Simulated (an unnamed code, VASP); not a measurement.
## Os4C: VASP beside the unnamed code

The input INCAR:

```
SYSTEM = Os4C
ALGO = Normal
EDIFF = 1E-6
EDIFFG = -0.04
ENCUT = 600
GGA = PE
IBRION = 2
ISIF = 3
ISMEAR = 0
LASPH = .TRUE.
LCHARG = .FALSE.
LREAL = .FALSE.
LWAVE = .FALSE.
NELM = 60
NSW = 90
PREC = Accurate
SIGMA = 0.1
```

KPOINTS

```
k-points
0
G
  4 4 4
  0 0 0
```

POSCAR

```
Os4C
1.0
    0.0000000000      4.5868040800      4.5868040800
    4.5868040800      0.0000000000      4.5868040800
    4.5868040800      4.5868040800      0.0000000000
Os C
8 2
Direct
    0.3761259900      0.3761259900      0.3761259900
    0.3761259900      0.3761259900      0.8716220300
    0.3761259900      0.8716220300      0.3761259900
    0.8738740100      0.8738740100      0.3783779700
    0.8738740100      0.8738740100      0.8738740100
    0.8716220300      0.3761259900      0.3761259900
    0.8738740100      0.3783779700      0.8738740100
    0.3783779700      0.8738740100      0.8738740100
    0.0000000000      0.0000000000      0.0000000000
    0.2500000000      0.2500000000      0.2500000000
```

Input for the unnamed code:

```yaml
crystal:
  lattice:
    - [0.0, 4.58680408, 4.58680408]
    - [4.58680408, 0.0, 4.58680408]
    - [4.58680408, 4.58680408, 0.0]
  atoms:
    - { symbol: Os, position: [0.37612599, 0.37612599, 0.37612599] }
    - { symbol: Os, position: [0.37612599, 0.37612599, 0.87162203] }
    - { symbol: Os, position: [0.37612599, 0.87162203, 0.37612599] }
    - { symbol: Os, position: [0.87387401, 0.87387401, 0.37837797] }
    - { symbol: Os, position: [0.87387401, 0.87387401, 0.87387401] }
    - { symbol: Os, position: [0.87162203, 0.37612599, 0.37612599] }
    - { symbol: Os, position: [0.87387401, 0.37837797, 0.87387401] }
    - { symbol: Os, position: [0.37837797, 0.87387401, 0.87387401] }
    - { symbol: C, position: [0.0, 0.0, 0.0] }
    - { symbol: C, position: [0.25, 0.25, 0.25] }
basis:
  ecutwfc: 420
kpoints:
  mp_grid: { grid: [4, 4, 4] }
hamiltonian:
  xc: pbe
scf:
  occupations: { method: gaussian, width: 0.1 }
  lower_state_search: "off"
output:
  forces: true
  stress: true
  eigenvalues: true
relax:
  adjacent_minimum: "off"
  f_tol: 0.04
  max_steps: 70
  cell: { stress_tol: 0.4 }
```

Change from the starting cell: species swapped into the Ba4Rh type (Fd-3m, No. 227).

Alike in both runs: task relaxation of cell and atoms; functional PBE; k mesh 4 × 4 × 4; occupations gaussian, width 0.1 eV; no spin polarisation.

|  | VASP | unnamed code |
| --- | --- | --- |
| version | VASP 6.6.1 | unnamed code |
| potentials or method | VASP PAW PBE potentials, release 64 (Os, C), cutoff 600 eV | scalar-relativistic, plane waves, PAW |
| valence electrons in the cell | 72 | 136 |

```tsv
	VASP	unnamed code	unnamed code less VASP
gap on the k mesh at the Fermi level, each at its own relaxed structure (eV)	none	none	-
relaxed volume (Å³/atom)	13.67	13.62	-0.052
relaxed length of the cell vector where the two differ most in proportion (Å)	5.782	5.775	-0.0073
```

A gap of «none» marks a metal or a gap that the smearing closes. VASP's potentials hold 72 valence electrons a cell and the unnamed code's 136, so a difference there can come from the potentials and not from the codes.

Neither program's run includes spin-orbit coupling. Noted on VASP's run: the volume moved by over 15 %.

Cost of the runs:

|  | VASP | unnamed code |
| --- | --- | --- |
| wall time | not given | 33 s |
| run on | 1 core | 1 thread |
| processor | Intel Xeon 8259CL | Intel Xeon Platinum 8488C (Sapphire Rapids) |
| launch command | `mpirun -np 1 vasp_std > vasp.out` | `dft run input.yaml --threads 1 --pin off --max-ram 2560MiB --backend cpu --events-out ev --progress --plain --runs-dir out` |

Each time is that of a single run on a shared host, so it is rough. The unnamed code's time covers its whole relaxation, of 7 steps. The unnamed code was a development build. These times show the scale of the cost.
